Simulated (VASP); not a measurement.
# Y (Im-3m) in VASP: relaxation of cell and atoms with PBEsol

Aim: the relaxation of cell and atoms of Y with PBEsol.

Everything below comes from runs of VASP 6.6.1. Logs are shortened: lines on timing, memory, paths and dates and some standing lists are left out, and cuts for length are marked.

## 1. The cell of the first run

Symmetry: Im-3m, No. 229, cubic system. Conventional cell: a = 3.972 Å, b = 3.972 Å, c = 3.972 Å, α = 90.00°, β = 90.00°, γ = 90.00°. Y (site symmetry m-3m) has 14 Y at 3.44 to 3.97 Å within 4.5 Å.

This isn't the form of Y at room conditions, which is hcp.

## 2. Relaxation of cell and atoms, PBEsol

Contents of INCAR:

```
SYSTEM = Y
ALGO = Normal
EDIFF = 1E-6
EDIFFG = -0.01
ENCUT = 600
GGA = PS
IBRION = 2
ISIF = 3
ISMEAR = 0
LASPH = .True.
LCHARG = .False.
LREAL = .False.
LWAVE = .False.
NELM = 100
NSW = 80
PREC = Accurate
SIGMA = 0.1
```

Contents of KPOINTS:

```
k-points
0
Gamma
  14 14 14
  0 0 0
```

Contents of POSCAR:

```
Y
1.0
   -1.9858396026      1.9858396026      1.9858396026
    1.9858396026     -1.9858396026      1.9858396026
    1.9858396026      1.9858396026     -1.9858396026
Y
1
Direct
    0.0000000000      0.0000000000      0.0000000000
```

Potentials or basis: VASP PAW PBE potentials, release 64 (Y_sv).

On the command line:

```console
$ cat potpaw_PBE.64/Y_sv/POTCAR > POTCAR
$ mpirun -np 1 vasp_std > vasp.out
```

OUTCAR:

```text
SYSTEM = Y
   EDIFF = 1E-6
   EDIFFG = -0.01
   ENCUT = 600
   GGA = PS
   IBRION = 2
   ISIF = 3
   ISMEAR = 0
   LASPH = .True.
   LREAL = .False.
   NELM = 100
   NSW = 80
   PREC = Accurate

 ion  position               nearest neighbor table
   1  0.000  0.000  0.000-

  LATTYP: Found a body centered cubic cell.
 ALAT       =     3.9716792052

  Lattice vectors:

 A1 = (  -1.9858396026,   1.9858396026,   1.9858396026)
 A2 = (   1.9858396026,  -1.9858396026,   1.9858396026)
 A3 = (   1.9858396026,   1.9858396026,  -1.9858396026)

Analysis of symmetry for initial positions (statically):
=====================================================================
 Subroutine PRICEL returns:
 Original cell was already a primitive cell.

 Routine SETGRP: Setting up the symmetry group for a
 body centered cubic supercell.

 Subroutine GETGRP returns: Found 48 space group operations
 (whereof 48 operations were pure point group operations)
 out of a pool of 48 trial point group operations.

The static configuration has the point symmetry O_h .

Analysis of symmetry for dynamics (positions and initial velocities):
=====================================================================
 Subroutine PRICEL returns:
 Original cell was already a primitive cell.

 Routine SETGRP: Setting up the symmetry group for a
 body centered cubic supercell.

 Subroutine GETGRP returns: Found 48 space group operations
 (whereof 48 operations were pure point group operations)
 out of a pool of 48 trial point group operations.

The dynamic configuration has the point symmetry O_h .

 Subroutine INISYM returns: Found 48 space group operations
 (whereof 48 operations are pure point group operations),
 and found     1 'primitive' translations

----------------------------------------------------------------------------------------

                                     Primitive cell

  volume of cell :      31.3251

  direct lattice vectors                    reciprocal lattice vectors
    -1.985839603  1.985839603  1.985839603     0.000000000  0.251782671  0.251782671
     1.985839603 -1.985839603  1.985839603     0.251782671  0.000000000  0.251782671
     1.985839603  1.985839603 -1.985839603     0.251782671  0.251782671  0.000000000

  length of vectors
     3.439575087  3.439575087  3.439575087     0.356074469  0.356074469  0.356074469

  position of ions in fractional coordinates (direct lattice)
     0.000000000  0.000000000  0.000000000

  ion indices of the primitive-cell ions
   primitive index   ion index
                 1           1

----------------------------------------------------------------------------------------

 KPOINTS: k-points

Automatic generation of k-mesh.
 Grid dimensions read from file:
 generate k-points for:   14   14   14

 Generating k-lattice:

  Cartesian coordinates                     Fractional coordinates (reciprocal lattice)
     0.000000000  0.017984477  0.017984477     0.071428571  0.000000000  0.000000000
     0.017984477  0.000000000  0.017984477     0.000000000  0.071428571  0.000000000
     0.017984477  0.017984477  0.000000000     0.000000000  0.000000000  0.071428571

  Length of vectors
     0.025433891  0.025433891  0.025433891

  Shift w.r.t. Gamma in fractional coordinates (k-lattice)
     0.000000000  0.000000000  0.000000000

 Subroutine IBZKPT returns following result:
 ===========================================

 Found    104 irreducible k-points:

 Following reciprocal coordinates:
            Coordinates               Weight
  0.000000  0.000000  0.000000      1.000000
  0.071429  0.000000  0.000000     12.000000
  0.142857  0.000000  0.000000     12.000000
  0.214286  0.000000  0.000000     12.000000
  0.285714  0.000000  0.000000     12.000000
  0.357143  0.000000  0.000000     12.000000
[... 16 lines left out ...]
  0.285714  0.285714  0.000000     24.000000
  0.357143  0.285714  0.000000     24.000000
 [... further k-points ...]
   k-points           NKPTS =    104   k-points in BZ     NKDIM =    104   number of bands    NBANDS=      9
   number of dos      NEDOS =    301   number of ions     NIONS =      1
   total plane-waves  NPLWV =  21952
   dimension x,y,z NGX =    28 NGY =   28 NGZ =   28
   dimension x,y,z NGXF=    56 NGYF=   56 NGZF=   56
   ions per type =               1
   NGX,Y,Z   is equivalent  to a cutoff of  13.53, 13.53, 13.53 a.u.
   NGXF,Y,Z  is equivalent  to a cutoff of  27.07, 27.07, 27.07 a.u.
 SYSTEM =  Y
   PREC   = accura    normal or accurate (medium, high low for compatibility)
   ISTART =      0    job   : 0-new  1-cont  2-samecut
   ICHARG =      2    charge: 1-file 2-atom 10-const
   ISPIN  =      1    spin polarized calculation?
   LNONCOLLINEAR =      F non collinear calculations
   LSORBIT =      F    spin-orbit coupling
   LASPH  =      T    aspherical Exc in radial PAW
   ENCUT  =  600.0 eV  44.10 Ry    6.64 a.u.   6.87  6.87  6.87*2*pi/ulx,y,z
   NELM   =    100;   NELMIN=  2; NELMDL= -5     # of ELM steps
   EDIFF  = 0.1E-05   stopping-criterion for ELM
   LREAL  =      F    real-space projection
   EDIFFG = -.1E-01   stopping-criterion for IOM
   NSW    =     80    number of steps for IOM
   IBRION =      2    ionic relax: 0-MD 1-quasi-New 2-CG
   NFREE  =      1    steps in history (QN), initial steepest desc. (CG)
   ISIF   =      3    stress and relaxation
   ISYM   =      2    0-nonsym 1-usesym 2-fastsym
   POTIM  = 0.5000    time-step for ionic-motion
   TEBEG  =    0.0;   TEEND  =   0.0 temperature during run
   PSTRESS=    0.0 pullay stress
   NELECT =      11.0000    total number of electrons
   NUPDOWN=      -1.0000    fix difference up-down
   EMIN   =  10.00;   EMAX   =-10.00  energy-range for DOS
   EFERMI =   0.00;   METHOD = LEGACY
   ISMEAR =     0;   SIGMA  =   0.10  broadening in eV -4-tet -1-fermi 0-gaus
   EFERMI_NEDOS =   21; number of points for ismear=-14 and -15
   IALGO  =     38    algorithm
   IMIX   =      4    mixing-type and parameters
     AMIX     =   0.40;   BMIX     =  1.00
     AMIX_MAG =   1.60;   BMIX_MAG =  1.00
  volume/ion in A,a.u.               =      31.33       211.39
  Fermi-wavevector in a.u.,A,eV,Ry     =   1.154981  2.182598 18.149919  1.333981
  Thomas-Fermi vector in A             =   2.291613
   LORBIT       =      0    0 simple, 1 ext, 2 COOP (PROOUT), +10 PAW based schemes
   GGA     = PS    functional components
   LHFCALC =     F    Hartree Fock is set to
   AEXX    =    0.0000 exact exchange contribution
   IVDW    =     0    specifies the selected vdW correction
   LEPSILON=     F    determine dielectric tensor
   LRPA    =     F    only Hartree local field effects (RPA)
 conjugate gradient relaxation of ions
 non-spin polarized calculation
 Gauss-broadening in eV      SIGMA  =   0.10
  energy-cutoff  :      600.00
  volume of cell :       31.33
 maximum number of plane-waves:      1056
   NGX = 13   NGY = 13   NGZ = 13

--------------------------------------- Ionic step        1  -------------------------------------------

 number of electron      11.0000000 magnetization

 Free energy of the ion-electron system (eV)
  ---------------------------------------------------
  ext. energy  EPLUGINS =         0.00000000
  ---------------------------------------------------
  free energy    TOTEN  =        -6.69732243 eV

  energy without entropy =       -6.68523752  energy(sigma->0) =       -6.69127997

------------------------ aborting loop because EDIFF is reached ----------------------------------------

  FORCE on cell =-STRESS in cart. coord.  units (eV):
  Direction    XX          YY          ZZ          XY          YZ          ZX
  --------------------------------------------------------------------------------------
  -------------------------------------------------------------------------------------
  Total       -0.0273156     -0.0273156     -0.0273156      0.0000000      0.0000000     -0.0000000
  in kB       -1.3971031     -1.3971031     -1.3971031      0.0000000      0.0000000     -0.0000000
  external PRESSURE =      -1.3971031 kB  Pullay stress =       0.0000000 kB

 VOLUME and BASIS-vectors are now :
 -----------------------------------------------------------------------------
  energy-cutoff  :      600.00
  volume of cell :       31.33
      direct lattice vectors                 reciprocal lattice vectors
    -1.985839603  1.985839603  1.985839603     0.000000000  0.251782671  0.251782671
     1.985839603 -1.985839603  1.985839603     0.251782671  0.000000000  0.251782671
     1.985839603  1.985839603 -1.985839603     0.251782671  0.251782671  0.000000000
[... 36 lines left out ...]
 POSITION                                       TOTAL-FORCE (eV/Angst)
 -----------------------------------------------------------------------------------
      1.98322      1.98322      1.98322         0.000000     -0.000000     -0.000000
 -----------------------------------------------------------------------------------
    total drift:                                0.000000      0.000000      0.000000

  FREE ENERGIE OF THE ION-ELECTRON SYSTEM (eV)
  ---------------------------------------------------
  free  energy   TOTEN  =        -6.6973272275 eV

  energy  without entropy=       -6.6852826157  energy(sigma->0) =       -6.69130492

--------------------------------------- Ionic step        3  -------------------------------------------

 number of electron      11.0000000 magnetization

 Free energy of the ion-electron system (eV)
  ---------------------------------------------------
  ext. energy  EPLUGINS =         0.00000000
  ---------------------------------------------------
  free energy    TOTEN  =        -6.69733872 eV

  energy without entropy =       -6.68527374  energy(sigma->0) =       -6.69130623

 E-fermi :   3.2652     XC(G=0):  -9.7299

 val. band max:        3.2621959023   @ k =   0.3571   0.2857   0.0000
 cond. band min:       3.2752262862   @ k =   0.2857   0.1429   0.0714
 fundamental gap:      0.0130303839
 Fermi energy:         3.2652457180

 k-point     1 :       0.0000    0.0000    0.0000
  band No.  band energies     occupation
      1     -39.3807      2.00000
      2     -19.0563      2.00000
      3     -19.0563      2.00000
      4     -19.0563      2.00000
      5      -1.6448      2.00000
      6       4.9595      0.00000
      7       4.9595      0.00000
      8       4.9595      0.00000
      9       7.0113      0.00000

 k-point     2 :       0.0714    0.0000    0.0000
  band No.  band energies     occupation
      1     -39.3765      2.00000
      2     -19.0908      2.00000
      3     -19.0669      2.00000
      4     -19.0565      2.00000
      5      -1.5035      2.00000
      6       4.8547      0.00000
      7       4.9122      0.00000
      8       5.0963      0.00000
      9       6.8470      0.00000
[... 253 lines left out ...]
 k-point    24 :       0.3571    0.2857    0.0000
  band No.  band energies     occupation
      1     -39.2865      2.00000
      2     -19.5553      2.00000
      3     -19.4547      2.00000
      4     -19.1369      2.00000
      5       2.4680      2.00000
      6       3.1376      1.92894
      7       3.2622      1.03440
      8       7.1284      0.00000
      9       7.4844      0.00000

 [... further k-points ...]

------------------------ aborting loop because EDIFF is reached ----------------------------------------

  FORCE on cell =-STRESS in cart. coord.  units (eV):
  Direction    XX          YY          ZZ          XY          YZ          ZX
  --------------------------------------------------------------------------------------
  -------------------------------------------------------------------------------------
  Total       -0.0035881     -0.0035881     -0.0035881      0.0000000      0.0000000      0.0000000
  in kB       -0.1838583     -0.1838583     -0.1838583      0.0000000      0.0000000      0.0000000
  external PRESSURE =      -0.1838583 kB  Pullay stress =       0.0000000 kB

 VOLUME and BASIS-vectors are now :
 -----------------------------------------------------------------------------
  energy-cutoff  :      600.00
  volume of cell :       31.27
      direct lattice vectors                 reciprocal lattice vectors
    -1.984627877  1.984627877  1.984627877     0.000000000  0.251936399  0.251936399
     1.984627877 -1.984627877  1.984627877     0.251936399  0.000000000  0.251936399
     1.984627877  1.984627877 -1.984627877     0.251936399  0.251936399  0.000000000

 POSITION                                       TOTAL-FORCE (eV/Angst)
 -----------------------------------------------------------------------------------
      0.00000      0.00000      0.00000         0.000000     -0.000000      0.000000
 -----------------------------------------------------------------------------------
    total drift:                                0.000000     -0.000000      0.000000

  FREE ENERGIE OF THE ION-ELECTRON SYSTEM (eV)
  ---------------------------------------------------
  free  energy   TOTEN  =        -6.6973387189 eV

  energy  without entropy=       -6.6852737365  energy(sigma->0) =       -6.69130623

 reached required accuracy - stopping structural energy minimisation
```

Run time: 1.9 min. Hardware: 1 thread of Intel Xeon 8259CL, shared host; peak memory 0.2 GiB.

Results:

* Free energy: -6.6973 eV
* Relaxed volume: 31.27 Å³/atom
* Relaxed cell: a = 3.437 Å, b = 3.437 Å, c = 3.437 Å, α = 109.47°, β = 109.47°, γ = 109.47°
* Space group after relaxing (to 0.1 Å): Im-3m (No. 229)
* Energy gained by relaxing: 0.0 meV/atom
* Ionic steps: 3
* Pressure after relaxing: 0.0 GPa
* Band gap on the k mesh: zero (an odd number of electrons rules out a gap without spin polarisation)

Final structure:
```yaml
crystal:
  lattice:
    - [-1.98463, 1.98463, 1.98463]
    - [1.98463, -1.98463, 1.98463]
    - [1.98463, 1.98463, -1.98463]
  atoms:
    - { symbol: Y, position: [0.00000, 0.00000, 0.00000] }
```

Caveat: the PAW data sets were made with another functional, which shifts forces and pressure a little.
